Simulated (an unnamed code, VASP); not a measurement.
## Two plane-wave programs on Sc

```
Sc
1.0
     3.31947    0.00000    0.00000
    -1.65974    2.87475    0.00000
     0.00000    0.00000    5.16262
Sc
2
Cartesian
  0.0000 1.9165 1.2907
  1.6597 0.9582 3.8720
```

Alike in both runs: functional PBE; k mesh 15 × 15 × 8; occupations gaussian, width 0.1 eV; no spin polarisation.

The unnamed code relaxed the structure, and its values are those at the end. VASP's run is a single point on that final structure, the one shown.

|  | VASP | unnamed code |
| --- | --- | --- |
| version | VASP 6.6.1 | unnamed code |
| potentials or method | VASP PAW PBE potentials, release 64 (Sc_sv) | scalar-relativistic, plane waves, PAW |
| plane-wave cutoff (eV) | 520 | 420 |
| valence electrons in the cell | 22 | 22 |

|  | VASP | unnamed code | unnamed code less VASP |
| --- | --- | --- | --- |
| gap on the k mesh at the Fermi level (eV) | none | none | - |
| pressure (GPa) | 0.0 | 0.0 | -0.02 |

A gap of «none» marks a metal or a gap that the smearing closes. The functional is the same, so the differences come from potentials, cutoffs and numerics.

Cost of the runs:

|  | unnamed code | VASP |
| --- | --- | --- |
| wall time | 9.7 s | not given |
| run on | 4 threads | 1 core |
| processor | Intel Xeon Platinum 8175M (Skylake/Cascade Lake) | virtual AMD Turin |
| launch command | `dft run input.yaml --threads 4 --pin off --max-ram 12288MiB --backend cpu --events-out ev --progress --plain --runs-dir out` | `mpirun -np 1 vasp_std > vasp.out` |

Each run was timed once on a host shared with other jobs, which can slow it. The unnamed code's time covers its whole relaxation, of 5 steps. The unnamed code was a development build.
